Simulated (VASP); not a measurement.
Here is a VASP 6.6.1 calculation.

File INCAR:

```
SYSTEM = KLiBr2
PREC = Accurate
ENCUT = 520
EDIFF = 1E-6
ISMEAR = -1
SIGMA = 0.02
LREAL = .FALSE.
LASPH = .TRUE.
NELM = 60
ALGO = Normal
ISIF = 2
LWAVE = .FALSE.
LCHARG = .TRUE.
GGA = PE
LELF = .TRUE.
LVHAR = .TRUE.
NBANDS = 21
```

The input KPOINTS:

```
regular mesh
0
G
  8 8 8
  0 0 0
```

Contents of POSCAR:

```
KLiBr2
1.0
    2.1090867967      1.2176818298      7.1981407372
   -2.1090867967      1.2176818298      7.1981407372
    0.0000000000     -2.4353636596      7.1981407372
Li K Br
1 1 2
Direct
    1.0000000000      0.0000000000      0.0000000000
    0.5000000000      0.5000000000      0.5000000000
    0.2643297204      0.2643297204      0.2643297204
    0.7356702796      0.7356702796      0.7356702796
```

Potentials or basis: VASP PAW PBE potentials, release 64 (Li_sv, K_sv, Br).

The run is started by

```bash
$ cat potpaw_PBE.64/Li_sv/POTCAR potpaw_PBE.64/K_sv/POTCAR potpaw_PBE.64/Br/POTCAR > POTCAR
$ mpirun -np 1 vasp_std > vasp.out
```

Task: Estimate the largest force.

Result: 0.054 eV/Å.

Task: Estimate the band gap on the k mesh.

Result: 4.42 eV.

Forces on the atoms (eV/Å):
```
Li   0.000  0.000  0.000
K    0.000  0.000  0.000
Br   0.000  0.000  0.054
Br   0.000  0.000 -0.054
```

 A k mesh can miss the band edges.

Timing: the PBE single point behind this (4 atoms in its input) took 2.9 min on one MPI rank of Intel Xeon 6975P-C (Granite Rapids). The host was shared with other jobs.
